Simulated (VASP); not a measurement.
Wanted: the native input for a VASP 6.6.1 run.

```yaml
Task: relaxation of cell and atoms
Functional: LDA
Potentials_or_basis: VASP PAW LDA potentials, release 64 (Si, O)
Cutoff: 600 eV
k_mesh: 6 × 6 × 4
Occupations: gaussian, width 0.02 eV
Spin: no spin polarisation
Target_pressure: 3 GPa
Dipole_correction: no
Further_INCAR_settings: ALGO = Normal; EDIFF = 1e-07; IBRION = 2; EDIFFG = -0.008; NSW = 70; ISIF = 3
```

The structure of SiO2 lies in POSCAR:

```
SiO2
1.0
    4.9675030640      0.0000000000      0.0000000000
   -2.4837515320      4.3019838468      0.0000000000
    0.0000000000      0.0000000000      8.4585548371
Si O
4 8
Direct
    0.6666666667      0.3333333333      0.9370470953
    0.6666666667      0.3333333333      0.5629529047
    0.3333333333      0.6666666667      0.0629529047
    0.3333333333      0.6666666667      0.4370470953
    0.0000000000      0.4120636141      0.0000000000
    0.4120636141      0.4120636141      0.5000000000
    0.5879363859      0.0000000000      0.5000000000
    0.5879363859      0.5879363859      0.0000000000
    0.0000000000      0.5879363859      0.5000000000
    0.6666666667      0.3333333333      0.7500000000
    0.3333333333      0.6666666667      0.2500000000
    0.4120636141      0.0000000000      0.0000000000
```

These files were run (other wordings do the same):

INCAR

```
SYSTEM = SiO2
  ALGO = Normal
  EDIFF = 1E-7
  EDIFFG = -0.008
  ENCUT = 600
  IBRION = 2
  ISIF = 3
  ISMEAR = 0
  LASPH = .True.
  LCHARG = .False.
  LREAL = .False.
  LWAVE = .False.
  NELM = 80
  NSW = 70
  PREC = Accurate
  PSTRESS = 30.0
  SIGMA = 0.02
```

KPOINTS

```
k-points
0
Gamma
  6 6 4
  0 0 0
```

Potentials or basis: VASP PAW LDA potentials, release 64 (Si, O).

The run is started by

```sh
$ cat potpaw_LDA.64/Si/POTCAR potpaw_LDA.64/O/POTCAR > POTCAR
$ mpirun -np 1 vasp_std > vasp.out
```

It gave:

```yaml
Relaxed_volume: 14.20 Å³/atom
Relaxed_cell: a = 4.803 Å, b = 4.803 Å, c = 8.531 Å, α = 90.00°, β = 90.00°, γ = 120.00°
Space_group_after_relaxing_to_0.1_Å: P6_322 (No. 182)
Energy_change_on_relaxing_the_run_minimises_the_enthalpy: +3.6 meV/atom
Ionic_steps: 35
Pressure_after_relaxing: 3.0 GPa
Band_gap_on_the_k_mesh: 5.49 eV (least direct gap 5.62 eV)
```

Caveat: the cell is relaxed towards a set pressure, so the run minimises the enthalpy, not the energy.

Run time: 56 min on 1 thread of Oxide Virtual Turin-like Processor, with other jobs on the host, peak memory 0.31 GiB.
